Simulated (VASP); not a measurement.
# PbSeS in VASP: a series of runs

PbSeS is run at these levels: PBE+D3(BJ); tasks: single point.

Program: VASP 6.6.1. These are calculated values, not measurements. Logs are shortened: lines on timing, memory, paths and dates and some standing lists are left out, and cuts for length are marked.

### Step 1. The cell of the first run

The cell holds a slab with vacuum, 3 atoms: a = 3.778 Å, b = 3.778 Å, c = 32.000 Å, α = 90.00°, β = 90.00°, γ = 120.00°.

### Step 2. Single point, PBE+D3(BJ)

The input, INCAR:

```
PREC     = Accurate       # precision mode
ENCUT    = 400            # plane-wave cutoff, eV
EDIFF    = 1E-6           # SCF threshold, eV
ISMEAR   = 0              # smearing method
SIGMA    = 0.1            # smearing width, eV
LREAL    = False          # projectors in reciprocal space
LASPH    = True           # aspherical terms in the spheres
NELM     = 120            # most SCF steps
ALGO     = Normal         # electronic algorithm
ISIF     = 2              # what is computed and relaxed
LWAVE    = False          # write WAVECAR
LCHARG   = False          # write CHGCAR
LDIPOL   = True         
IDIPOL   = 3            
DIPOL    = 0.5 0.5 0.500
GGA      = PE             # functional
IVDW     = 12             # dispersion correction
NBANDS   = 20             # bands
GGA_COMPAT= False        
NELMDL   = -8
```

The input, KPOINTS:

```
regular mesh
0
Gamma
  15 15 1
```

The input, POSCAR:

```
PbSeS
1.0
    3.7777289078      0.0000000000      0.0000000000
   -1.8888644539      3.2716092028      0.0000000000
    0.0000000000      0.0000000000     32.0000000000
Pb S Se
1 1 1
Direct
    0.0000000000      0.0000000000      0.5027861463
    0.3333333333      0.6666666667      0.5539070317
    0.3333333333      0.6666666667      0.4433068220
```

Potentials or basis: VASP PAW PBE potentials, release 64 (Pb_d, S, Se).

On the command line:

```sh
$ cat potpaw_PBE.64/Pb_d/POTCAR potpaw_PBE.64/S/POTCAR potpaw_PBE.64/Se/POTCAR > POTCAR
$ mpirun -np 1 vasp_std > vasp.out
```

OUTCAR:

```text
PREC = Accurate
   ENCUT = 400
   EDIFF = 1E-6
   ISMEAR = 0
   LREAL = False
   LASPH = True
   NELM = 120
   ISIF = 2
   GGA = PE
   IVDW = 12
   NELMDL = -8
 IVDW          = 12

 ion  position               nearest neighbor table
   1  0.000  0.000  0.503-   2 2.73   2 2.73   2 2.73   3 2.89   3 2.89   3 2.89
   2  0.333  0.667  0.554-   1 2.73   1 2.73   1 2.73
   3  0.333  0.667  0.443-   1 2.89   1 2.89   1 2.89

  LATTYP: Found a hexagonal cell.
 ALAT       =     3.7777289078
 C/A-ratio  =     8.4706978137

  Lattice vectors:

 A1 = (   3.7777289078,   0.0000000000,   0.0000000000)
 A2 = (  -1.8888644539,   3.2716092028,   0.0000000000)
 A3 = (   0.0000000000,   0.0000000000,  32.0000000000)

Analysis of symmetry for initial positions (statically):
=====================================================================
 Subroutine PRICEL returns:
 Original cell was already a primitive cell.

 Routine SETGRP: Setting up the symmetry group for a
 hexagonal supercell.

 Subroutine GETGRP returns: Found  6 space group operations
 (whereof  6 operations were pure point group operations)
 out of a pool of 24 trial point group operations.

The static configuration has the point symmetry C_3v.

Analysis of symmetry for dynamics (positions and initial velocities):
=====================================================================
 Subroutine PRICEL returns:
 Original cell was already a primitive cell.

 Routine SETGRP: Setting up the symmetry group for a
 hexagonal supercell.

 Subroutine GETGRP returns: Found  6 space group operations
 (whereof  6 operations were pure point group operations)
 out of a pool of 24 trial point group operations.

The dynamic configuration has the point symmetry C_3v.

 Subroutine INISYM returns: Found  6 space group operations
 (whereof  6 operations are pure point group operations),
 and found     1 'primitive' translations

----------------------------------------------------------------------------------------

                                     Primitive cell

  volume of cell :     395.4961

  direct lattice vectors                    reciprocal lattice vectors
     3.777728908  0.000000000  0.000000000     0.264709307  0.152829989  0.000000000
    -1.888864454  3.271609203  0.000000000     0.000000000  0.305659979  0.000000000
     0.000000000  0.000000000 32.000000000     0.000000000  0.000000000  0.031250000

  length of vectors
     3.777728908  3.777728908 32.000000000     0.305659979  0.305659979  0.031250000

  position of ions in fractional coordinates (direct lattice)
     0.000000000  0.000000000  0.502786146
     0.333333333  0.666666667  0.553907032
     0.333333333  0.666666667  0.443306822

  ion indices of the primitive-cell ions
   primitive index   ion index
                 1           1
                 2           2
                 3           3

----------------------------------------------------------------------------------------

 KPOINTS: regular mesh

Automatic generation of k-mesh.
 Grid dimensions read from file:
 generate k-points for:   15   15    1

 Generating k-lattice:

  Cartesian coordinates                     Fractional coordinates (reciprocal lattice)
     0.017647287  0.010188666  0.000000000     0.066666667  0.000000000  0.000000000
     0.000000000  0.020377332  0.000000000     0.000000000  0.066666667  0.000000000
     0.000000000  0.000000000  0.031250000     0.000000000  0.000000000  1.000000000

  Length of vectors
     0.020377332  0.020377332  0.031250000

  Shift w.r.t. Gamma in fractional coordinates (k-lattice)
     0.000000000  0.000000000  0.000000000

 Subroutine IBZKPT returns following result:
 ===========================================

 Found     27 irreducible k-points:

 Following reciprocal coordinates:
            Coordinates               Weight
  0.000000  0.000000  0.000000      1.000000
  0.066667  0.000000  0.000000      6.000000
  0.133333  0.000000  0.000000      6.000000
  0.200000  0.000000  0.000000      6.000000
  0.266667  0.000000  0.000000      6.000000
  0.333333  0.000000  0.000000      6.000000
[... 16 lines left out ...]
  0.333333  0.200000  0.000000     12.000000
  0.400000  0.200000  0.000000      6.000000
 [... further k-points ...]
   k-points           NKPTS =     27   k-points in BZ     NKDIM =     27   number of bands    NBANDS=     20
   number of dos      NEDOS =    301   number of ions     NIONS =      3
   total plane-waves  NPLWV = 164640
   dimension x,y,z NGX =    28 NGY =   28 NGZ =  210
   dimension x,y,z NGXF=    56 NGYF=   56 NGZF=  420
   ions per type =               1   1   1
   NGX,Y,Z   is equivalent  to a cutoff of  12.32, 12.32, 10.91 a.u.
   NGXF,Y,Z  is equivalent  to a cutoff of  24.64, 24.64, 21.82 a.u.
 SYSTEM =  unknown system
   PREC   = accura    normal or accurate (medium, high low for compatibility)
   ISTART =      0    job   : 0-new  1-cont  2-samecut
   ICHARG =      2    charge: 1-file 2-atom 10-const
   ISPIN  =      1    spin polarized calculation?
   LNONCOLLINEAR =      F non collinear calculations
   LSORBIT =      F    spin-orbit coupling
   LASPH  =      T    aspherical Exc in radial PAW
   ENCUT  =  400.0 eV  29.40 Ry    5.42 a.u.   6.16  6.16 52.18*2*pi/ulx,y,z
   NELM   =    120;   NELMIN=  2; NELMDL= -8     # of ELM steps
   EDIFF  = 0.1E-05   stopping-criterion for ELM
   LREAL  =      F    real-space projection
   EDIFFG = 0.1E-04   stopping-criterion for IOM
   NSW    =      0    number of steps for IOM
   IBRION =     -1    ionic relax: 0-MD 1-quasi-New 2-CG
   NFREE  =      0    steps in history (QN), initial steepest desc. (CG)
   ISIF   =      2    stress and relaxation
   ISYM   =      2    0-nonsym 1-usesym 2-fastsym
   POTIM  = 0.5000    time-step for ionic-motion
   TEBEG  =    0.0;   TEEND  =   0.0 temperature during run
   PSTRESS=    0.0 pullay stress
   NELECT =      26.0000    total number of electrons
   NUPDOWN=      -1.0000    fix difference up-down
   EMIN   =  10.00;   EMAX   =-10.00  energy-range for DOS
   EFERMI =   0.00;   METHOD = LEGACY
   ISMEAR =     0;   SIGMA  =   0.10  broadening in eV -4-tet -1-fermi 0-gaus
   EFERMI_NEDOS =   21; number of points for ismear=-14 and -15
   IALGO  =     38    algorithm
   IMIX   =      4    mixing-type and parameters
     AMIX     =   0.40;   BMIX     =  1.00
     AMIX_MAG =   1.60;   BMIX_MAG =  1.00
  volume/ion in A,a.u.               =     131.83       889.65
  Fermi-wavevector in a.u.,A,eV,Ry     =   0.660722  1.248583  5.939666  0.436553
  Thomas-Fermi vector in A             =   1.733258
   LORBIT       =      0    0 simple, 1 ext, 2 COOP (PROOUT), +10 PAW based schemes
   GGA     = PE    functional components
   LHFCALC =     F    Hartree Fock is set to
   AEXX    =    0.0000 exact exchange contribution
   IVDW    =    12    specifies the selected vdW correction
   LEPSILON=     F    determine dielectric tensor
   LRPA    =     F    only Hartree local field effects (RPA)
 non-spin polarized calculation
 Gauss-broadening in eV      SIGMA  =   0.10
  energy-cutoff  :      400.00
  volume of cell :      395.50
 maximum number of plane-waves:      7224
 NGX is ok and might be reduce to    28
   NGX = 13   NGY = 13   NGZ =105

 dipolmoment           0.000000      0.000000     -0.025629 electrons x Angstroem

 number of electron      25.9999996 magnetization

 dipolmoment           0.000000      0.000000      0.022395 electrons x Angstroem

 Free energy of the ion-electron system (eV)
  ---------------------------------------------------
  ext. energy  EPLUGINS =         0.00000000
  ---------------------------------------------------
  free energy    TOTEN  =       -10.51041239 eV

  energy without entropy =      -10.49977399  energy(sigma->0) =      -10.50509319

 E-fermi :  -4.0838     XC(G=0):  -2.2332

 val. band max:       -4.1050840608   @ k =   0.4000   0.0667   0.0000
 cond. band min:      -3.9956162584   @ k =   0.1333   0.0000   0.0000
 fundamental gap:      0.1094678024
 Fermi energy:        -4.0837976251

 k-point     1 :       0.0000    0.0000    0.0000
  band No.  band energies     occupation
      1     -20.7606      2.00000
      2     -20.7606      2.00000
      3     -20.6771      2.00000
      4     -20.6263      2.00000
      5     -20.6263      2.00000
      6     -17.5728      2.00000
[... 12 lines left out ...]
     19       1.8399      0.00000
     20       2.0174      0.00000

 k-point     2 :       0.0667    0.0000    0.0000
  band No.  band energies     occupation
      1     -20.7639      2.00000
      2     -20.7546      2.00000
      3     -20.6733      2.00000
      4     -20.6343      2.00000
      5     -20.6273      2.00000
      6     -17.5258      2.00000
[... 12 lines left out ...]
     19       1.8992      0.00000
     20       2.0795      0.00000

 k-point     3 :       0.1333    0.0000    0.0000
  band No.  band energies     occupation
      1     -20.7738      2.00000
      2     -20.7377      2.00000
      3     -20.6643      2.00000
      4     -20.6542      2.00000
      5     -20.6303      2.00000
      6     -17.3872      2.00000
[... 12 lines left out ...]
     19       2.0540      0.00000
     20       2.2597      0.00000

 k-point     4 :       0.2000    0.0000    0.0000
  band No.  band energies     occupation
      1     -20.7893      2.00000
      2     -20.7125      2.00000
      3     -20.6895      2.00000
      4     -20.6434      2.00000
      5     -20.6347      2.00000
      6     -17.1658      2.00000
[... 429 lines left out ...]
 k-point    23 :       0.3333    0.2000    0.0000
  band No.  band energies     occupation
      1     -20.8144      2.00000
      2     -20.7669      2.00000
      3     -20.6756      2.00000
      4     -20.6576      2.00000
      5     -20.5830      2.00000
      6     -15.9983      2.00000
[... 12 lines left out ...]
     19       3.8984      0.00000
     20       4.6088      0.00000

 k-point    24 :       0.4000    0.2000    0.0000
  band No.  band energies     occupation
      1     -20.8167      2.00000
      2     -20.7688      2.00000
      3     -20.6774      2.00000
      4     -20.6531      2.00000
      5     -20.5825      2.00000
      6     -15.9171      2.00000
[... 12 lines left out ...]
     19       3.9661      0.00000
     20       4.6981      0.00000

 [... further k-points ...]

------------------------ aborting loop because EDIFF is reached ----------------------------------------

 vacuum level on the upper side and lower side of the slab       (xc-potential included)         0.154        -0.168

 Edisp (eV)   -0.71249

 E8    (eV) :    -0.3309

  FORCE on cell =-STRESS in cart. coord.  units (eV):
  Direction    XX          YY          ZZ          XY          YZ          ZX
  --------------------------------------------------------------------------------------
  -------------------------------------------------------------------------------------
  Total       0.00692     0.00692     0.01305     0.00000     0.00000     0.00000
  in kB       0.02803     0.02803     0.05287     0.00000     0.00000     0.00000
  external pressure =        0.04 kB  Pullay stress =        0.00 kB

 VOLUME and BASIS-vectors are now :
 -----------------------------------------------------------------------------
  energy-cutoff  :      400.00
  volume of cell :      395.50
      direct lattice vectors                 reciprocal lattice vectors
     3.777728908  0.000000000  0.000000000     0.264709307  0.152829989  0.000000000
    -1.888864454  3.271609203  0.000000000     0.000000000  0.305659979  0.000000000
     0.000000000  0.000000000 32.000000000     0.000000000  0.000000000  0.031250000

 POSITION                                       TOTAL-FORCE (eV/Angst)
 -----------------------------------------------------------------------------------
      0.00000      0.00000     16.08916        -0.000000     -0.000000      0.033298
     -0.00000      2.18107     17.72503        -0.000000      0.000000     -0.005321
     -0.00000      2.18107     14.18582         0.000000     -0.000000     -0.027977
 -----------------------------------------------------------------------------------
    total drift:                                0.000000     -0.000000     -0.000027

  FREE ENERGIE OF THE ION-ELECTRON SYSTEM (eV)
  ---------------------------------------------------
  free  energy   TOTEN  =       -11.2229007591 eV

  energy  without entropy=      -11.2122623564  energy(sigma->0) =      -11.21758156

 vacuum level on the upper side and lower side of the slab         2.178         1.851
```

It took 7.1 min on 1 thread of Intel Xeon 8481C, shared host; peak memory 0.52 GiB.

What came out:

```yaml
Free_energy: -11.2229 eV
Largest_force: 0.033 eV/Å
Band_gap_on_the_k_mesh: zero (bands 13 and 14 overlap by 0.46 eV)
Dispersion_energy_per_atom: -0.237 eV
```

Forces in eV/Å, atoms in the order of the input:
```
Pb   0.000  0.000  0.033
S    0.000  0.000 -0.005
Se   0.000  0.000 -0.028
```

Caveat: spin-orbit coupling is left out, which moves the levels of the heavy elements.

(Part 1 of 2 ends here.)

The gap in the log of VASP goes by the Fermi energy; the results here count the filled bands.